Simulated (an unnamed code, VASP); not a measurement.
## SiO2 in VASP and in the unnamed code

```
CELL_PARAMETERS angstrom
10.04164 0.00000 0.00000
-5.02082 8.69631 0.00000
0.00000 0.00000 11.01855
ATOMIC_POSITIONS crystal
Si 0.00000 0.23824 0.16667
Si 0.26176 0.26176 0.00000
Si 0.23824 0.00000 0.33333
Si 0.00000 0.23824 0.66667
Si 0.26176 0.26176 0.50000
Si 0.23824 0.00000 0.83333
Si 0.00000 0.73824 0.16667
Si 0.26176 0.76176 0.00000
Si 0.23824 0.50000 0.33333
Si 0.00000 0.73824 0.66667
Si 0.26176 0.76176 0.50000
Si 0.23824 0.50000 0.83333
Si 0.50000 0.23824 0.16667
Si 0.76176 0.26176 0.00000
Si 0.73824 0.00000 0.33333
Si 0.50000 0.23824 0.66667
Si 0.76176 0.26176 0.50000
Si 0.73824 0.00000 0.83333
Si 0.50000 0.73824 0.16667
Si 0.76176 0.76176 0.00000
Si 0.73824 0.50000 0.33333
Si 0.50000 0.73824 0.66667
Si 0.76176 0.76176 0.50000
Si 0.73824 0.50000 0.83333
O 0.07929 0.37207 0.26943
O 0.29278 0.42071 0.43609
O 0.12793 0.20722 0.10276
O 0.20722 0.12793 0.39724
O 0.42071 0.29278 0.06391
O 0.37207 0.07929 0.23057
O 0.07929 0.37207 0.76943
O 0.29278 0.42071 0.93609
O 0.12793 0.20722 0.60276
O 0.20722 0.12793 0.89724
O 0.42071 0.29278 0.56391
O 0.37207 0.07929 0.73057
O 0.07929 0.87207 0.26943
O 0.29278 0.92071 0.43609
O 0.12793 0.70722 0.10276
O 0.20722 0.62793 0.39724
O 0.42071 0.79278 0.06391
O 0.37207 0.57929 0.23057
O 0.07929 0.87207 0.76943
O 0.29278 0.92071 0.93609
O 0.12793 0.70722 0.60276
O 0.20722 0.62793 0.89724
O 0.42071 0.79278 0.56391
O 0.37207 0.57929 0.73057
O 0.57929 0.37207 0.26943
O 0.79278 0.42071 0.43609
O 0.62793 0.20722 0.10276
O 0.70722 0.12793 0.39724
O 0.92071 0.29278 0.06391
O 0.87207 0.07929 0.23057
O 0.57929 0.37207 0.76943
O 0.79278 0.42071 0.93609
O 0.62793 0.20722 0.60276
O 0.70722 0.12793 0.89724
O 0.92071 0.29278 0.56391
O 0.87207 0.07929 0.73057
O 0.57929 0.87207 0.26943
O 0.79278 0.92071 0.43609
O 0.62793 0.70722 0.10276
O 0.70722 0.62793 0.39724
O 0.92071 0.79278 0.06391
O 0.87207 0.57929 0.23057
O 0.57929 0.87207 0.76943
O 0.79278 0.92071 0.93609
O 0.62793 0.70722 0.60276
O 0.70722 0.62793 0.89724
O 0.92071 0.79278 0.56391
O 0.87207 0.57929 0.73057
```

Alike in both runs: task single point; functional r2SCAN; k mesh 1 × 1 × 1; no spin polarisation.

|  | VASP | unnamed code |
| --- | --- | --- |
| version | VASP 6.6.1 | unnamed code |
| potentials or method | VASP PAW PBE potentials, release 64 (Si, O) | plane-wave PAW DFT |
| plane-wave cutoff (eV) | 660 | 500 |
| occupations | gaussian, width 0.01 eV | fixed |
| valence electrons in the cell | 384 | 384 |

The unnamed code gave:

```
pressure (GPa)                     : -5.2
rms of the force components (eV/Å) : 0.121
```

Task: Estimate VASP's values.

Result: Pressure (GPa): -5.4; rms of the force components (eV/Å): 0.129.

VASP's potentials were made for PBE, not for r2SCAN.

The k mesh is coarse, so the values compare programs but aren't converged.

Cost of the runs:

- unnamed code: 5.1 s of wall time on 8 threads of an Arm Neoverse V1, started by `dft run input.yaml --threads 8 --pin off --max-ram 19783MiB --backend cpu --events-out ev --progress --plain --runs-dir out`.

Each run was timed once on a host shared with other jobs, which can slow it. A time includes anything else that the run computed. The unnamed code was a development build.
